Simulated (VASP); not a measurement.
# Ti3Zn (R-3m) in VASP: a series of runs, part 2 of 2

VASP 6.6.1.

## 3. Single point, LDA (13.75 Å³/atom)

This run uses another cell than the first one, of 13.75 Å³/atom.

File INCAR:

```
SYSTEM = Ti3Zn
PREC = Accurate ; ENCUT = 550
EDIFF = 1E-6 ; ISMEAR = 0
SIGMA = 0.15 ; LREAL = .False.
LASPH = .True. ; NELM = 300
ALGO = All ; ISIF = 2
LWAVE = .False. ; LCHARG = .True.
LVHAR = .True. ; NBANDS = 32
GGA_COMPAT = .False. ; ISEARCH = 1
KPAR = 4
```

File KPOINTS:

```
regular mesh
0
Gamma
  12 12 12
  0 0 0
```

File POSCAR:

```
Ti3Zn
1.0
    3.8052725705     -0.1002415285     -0.1002415285
   -0.1002415285      3.8052725705     -0.1002415285
   -0.1002415285     -0.1002415285      3.8052725705
Ti Zn
3 1
Direct
    0.0000000000      0.5000000000      0.5000000000
    0.5000000000      0.0000000000      0.5000000000
    0.5000000000      0.5000000000      0.0000000000
    0.0000000000      0.0000000000      0.0000000000
```

Potentials or basis: VASP PAW LDA potentials, release 64 (Ti_sv, Zn).

Run with:

```
$ cat potpaw_LDA.64/Ti_sv/POTCAR potpaw_LDA.64/Zn/POTCAR > POTCAR
$ mpirun -np 4 vasp_std > vasp.out
```

OUTCAR:

```text
SYSTEM = Ti3Zn
   PREC = Accurate
   ENCUT = 550
   EDIFF = 1E-6
   ISMEAR = 0
   LREAL = .False.
   LASPH = .True.
   NELM = 300
   ISIF = 2

 ion  position               nearest neighbor table
   1  0.000  0.500  0.500-   2 2.62   3 2.62   4 2.62   4 2.62   3 2.62   2 2.62   4 2.76   3 2.76
                             2 2.76   3 2.76   4 2.76   2 2.76
   2  0.500  0.000  0.500-   1 2.62   3 2.62   4 2.62   3 2.62   4 2.62   1 2.62   3 2.76   3 2.76
                             1 2.76   4 2.76   4 2.76   1 2.76
   3  0.500  0.500  0.000-   1 2.62   2 2.62   4 2.62   2 2.62   1 2.62   4 2.62   4 2.76   1 2.76
                             1 2.76   4 2.76   2 2.76   2 2.76
   4  0.000  0.000  0.000-   1 2.62   2 2.62   3 2.62   1 2.62   2 2.62   3 2.62   3 2.76   1 2.76
                             2 2.76   3 2.76   2 2.76   1 2.76

  LATTYP: Found a trigonal (rhomboedric) cell.
 ALAT       =     3.8079122973
 COS(alpha) =    -0.0519195955

  Lattice vectors:

 A1 = (   3.8052725705,  -0.1002415285,  -0.1002415285)
 A2 = (  -0.1002415285,   3.8052725705,  -0.1002415285)
 A3 = (  -0.1002415285,  -0.1002415285,   3.8052725705)

Analysis of symmetry for initial positions (statically):
=====================================================================
 Subroutine PRICEL returns:
 Original cell was already a primitive cell.

 Routine SETGRP: Setting up the symmetry group for a
 trigonal (rhombohedral) supercell.

 Subroutine GETGRP returns: Found 12 space group operations
 (whereof 12 operations were pure point group operations)
 out of a pool of 12 trial point group operations.

The static configuration has the point symmetry D_3d.

Analysis of symmetry for dynamics (positions and initial velocities):
=====================================================================
 Subroutine PRICEL returns:
 Original cell was already a primitive cell.

 Routine SETGRP: Setting up the symmetry group for a
 trigonal (rhombohedral) supercell.

 Subroutine GETGRP returns: Found 12 space group operations
[... 129 lines left out ...]
  Fermi-wavevector in a.u.,A,eV,Ry     =   1.564623  2.956709 33.307690  2.448046
  Thomas-Fermi vector in A             =   2.667220
   LORBIT       =      0    0 simple, 1 ext, 2 COOP (PROOUT), +10 PAW based schemes
   GGA     = CA    functional components
   LHFCALC =     F    Hartree Fock is set to
   AEXX    =    0.0000 exact exchange contribution
   IVDW    =     0    specifies the selected vdW correction
   LEPSILON=     F    determine dielectric tensor
   LRPA    =     F    only Hartree local field effects (RPA)
 non-spin polarized calculation
 Gauss-broadening in eV      SIGMA  =   0.15
  energy-cutoff  :      550.00
  volume of cell :       54.98
 maximum number of plane-waves:      1632
 NGX is ok and might be reduce to    30

 number of electron      48.0000001 magnetization

 Free energy of the ion-electron system (eV)
  ---------------------------------------------------
  ext. energy  EPLUGINS =         0.00000000
  ---------------------------------------------------
  free energy    TOTEN  =       -27.84722405 eV

  energy without entropy =      -27.80821767  energy(sigma->0) =      -27.82772086

 E-fermi :   8.6937     XC(G=0): -12.8375

 val. band max:        8.6906783395   @ k =   0.5000   0.4167   0.4167
 cond. band min:       8.6975678004   @ k =   0.5000   0.4167  -0.0000
 fundamental gap:      0.0068894609
 Fermi energy:         8.6936890900

 k-point     1 :       0.0000    0.0000    0.0000
  band No.  band energies     occupation
      1     -46.9965      2.00000
      2     -46.6704      2.00000
      3     -46.6704      2.00000
      4     -24.0603      2.00000
      5     -24.0603      2.00000
      6     -23.8383      2.00000
[... 829 lines left out ...]
     31      11.6042      0.00000
     32      12.0081      0.00000

 [... further k-points ...]

------------------------ aborting loop because EDIFF is reached ----------------------------------------

  FORCE on cell =-STRESS in cart. coord.  units (eV):
  Direction    XX          YY          ZZ          XY          YZ          ZX
  --------------------------------------------------------------------------------------
  -------------------------------------------------------------------------------------
  Total        4.6805645      4.6805645      4.6805645      1.4631597      1.4631597      1.4631597
  in kB      136.3868447    136.3868447    136.3868447     42.6349714     42.6349714     42.6349714
  external PRESSURE =     136.3868447 kB  Pullay stress =       0.0000000 kB

 VOLUME and BASIS-vectors are now :
 -----------------------------------------------------------------------------
  energy-cutoff  :      550.00
  volume of cell :       54.98
      direct lattice vectors                 reciprocal lattice vectors
     3.805272571 -0.100241528 -0.100241528     0.263168394  0.007120157  0.007120157
    -0.100241528  3.805272571 -0.100241528     0.007120157  0.263168394  0.007120157
    -0.100241528 -0.100241528  3.805272571     0.007120157  0.007120157  0.263168394

 POSITION                                       TOTAL-FORCE (eV/Angst)
 -----------------------------------------------------------------------------------
     -0.10024      1.85252      1.85252         0.000000     -0.000000      0.000000
      1.85252     -0.10024      1.85252         0.000000     -0.000000     -0.000000
      1.85252      1.85252     -0.10024        -0.000000      0.000000     -0.000000
      0.00000      0.00000      0.00000        -0.000000      0.000000      0.000000
 -----------------------------------------------------------------------------------
    total drift:                                0.000000      0.000000     -0.000000

  FREE ENERGIE OF THE ION-ELECTRON SYSTEM (eV)
  ---------------------------------------------------
  free  energy   TOTEN  =       -27.8472240454 eV

  energy  without entropy=      -27.8082162461  energy(sigma->0) =      -27.82772015
```

Wall time 2.5 min (4 MPI ranks of AMD EPYC 7R43 (Zen 3), shared host); peak memory 0.66 GiB.

Results:

```
Free energy            : -27.8472 eV
Pressure               : 13.6 GPa
Band gap on the k mesh : zero (bands 24 and 25 overlap by 0.41 eV)
```

Caveat: the cell stands under pressure.

## 4. Single point, LDA (14.94 Å³/atom)

This run uses another cell than the first one, of 14.94 Å³/atom.

File INCAR:

```
  ALGO = Fast
  EDIFF = 1E-6
  ENCUT = 520
  ISIF = 2
  ISMEAR = 0
  LASPH = T
  LCHARG = F
  LREAL = F
  LWAVE = F
  NBANDS = 32
  NELM = 100
  PREC = Accurate
  SIGMA = 0.15
```

File KPOINTS:

```
k-points
0
Gamma
  12 12 12
```

File POSCAR:

```
Ti3Zn
1.0
    3.9109757069     -0.0689860030     -0.0689860030
   -0.0689860030      3.9109757069     -0.0689860030
   -0.0689860030     -0.0689860030      3.9109757069
Ti Zn
3 1
Direct
    0.0000000000      0.5000000000      0.5000000000
    0.5000000000      0.0000000000      0.5000000000
    0.5000000000      0.5000000000      0.0000000000
    0.0000000000      0.0000000000      0.0000000000
```

Run with:

```
$ cat potpaw_LDA.64/Ti_sv/POTCAR potpaw_LDA.64/Zn/POTCAR > POTCAR
$ mpirun -np 1 vasp_std > vasp.out
```

It took 22 min on 1 thread of Intel Xeon Platinum 8259CL at 2.50GHz (Skylake/Cascade Lake), shared host; peak memory 0.38 GiB.

The run converged. Its results:

```yaml
Free_energy: -28.1084 eV
Pressure: 0.6 GPa
Band_gap_on_the_k_mesh: zero (bands 24 and 25 overlap by 0.40 eV)
```

Stress tensor (GPa, compression positive):
```
0.55 2.29 2.29
2.29 0.55 2.29
2.29 2.29 0.55
```

Levels at points of the mesh, in eV from the Fermi level:
| k point | band 20 | band 21 | band 22 | band 23 | band 24 | band 25 | band 26 | band 27 | band 28 | band 29 |
| --- | --- | --- | --- | --- | --- | --- | --- | --- | --- | --- |
| (0.00, 0.00, 0.00) | -1.15 | -1.15 | -1.10 | -1.10 | -0.89 | 2.14 | 2.14 | 2.19 | 2.29 | 2.29 |
| (0.50, 0.00, 0.00) | -2.04 | -1.07 | -0.87 | -0.75 | 0.24 | 0.78 | 0.81 | 1.23 | 1.65 | 1.88 |
| (0.50, 0.50, 0.00) | -2.63 | -1.23 | -1.18 | -0.31 | -0.27 | 0.00 | 0.97 | 1.01 | 1.68 | 1.90 |
| (0.50, 0.50, 0.50) | -1.74 | -1.53 | -0.33 | -0.33 | 0.02 | 0.50 | 0.93 | 0.93 | 1.49 | 2.03 |

## 5. Summary

| cell | cutoff (eV) | further INCAR settings | second try | gap on the mesh (eV) | pressure (GPa) |
| --- | --- | --- | --- | --- | --- |
| a = 4.014 Å, angles 92.0°, 4 atoms | 520 | ALGO = Fast; EDIFF = 1e-06; NBANDS = 32 | - | none | -8.2 |
| a = 3.808 Å, angles 93.0°, 4 atoms | 550 | ALGO = All; EDIFF = 1e-06; NBANDS = 32 | not_converged | none | 13.6 |
| a = 3.912 Å, angles 92.0°, 4 atoms | 520 | ALGO = Fast; EDIFF = 1e-06; NBANDS = 32 | - | none | 0.6 |

Alike in all rows: task single point; level LDA; potentials or basis VASP PAW LDA potentials, release 64 (Ti_sv, Zn); no spin polarisation; k mesh 12 × 12 × 12; smearing gaussian 0.15 eV.

Caveats: the cell stands under tension (at least some runs); the cell stands under pressure (at least some runs).

Total energies depend on the potentials used, so only differences within one code and one set of settings carry meaning.
